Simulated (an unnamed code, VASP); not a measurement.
One calculation of Cs, two programs

```xyz
1
Lattice="0.0000 3.5873 3.5873 3.5873 0.0000 3.5873 3.5873 3.5873 0.0000" Properties=species:S:1:pos:R:3 pbc="T T T"
Cs    0.0000    0.0000    0.0000
```

Alike in both runs: task single point; functional LDA; k mesh 9 × 9 × 9; occupations fermi-dirac, width 0.1 eV; no spin polarisation.

|  | VASP | unnamed code |
| --- | --- | --- |
| version | VASP 6.6.1 | unnamed code |
| potentials or method | VASP PAW LDA potentials, release 64 (Cs_sv), cutoff 520 eV | plane waves (420 eV) with PAW, scalar-relativistic |
| valence electrons in the cell | 9 | 9 |

|  | VASP | unnamed code | unnamed code less VASP |
| --- | --- | --- | --- |
| pressure (GPa) | 0.1 | 0.1 | +0.01 |

LDA's correlation is that of Perdew and Zunger in VASP and of Perdew and Wang (1992) in the unnamed code.

Spin-orbit coupling is off throughout.
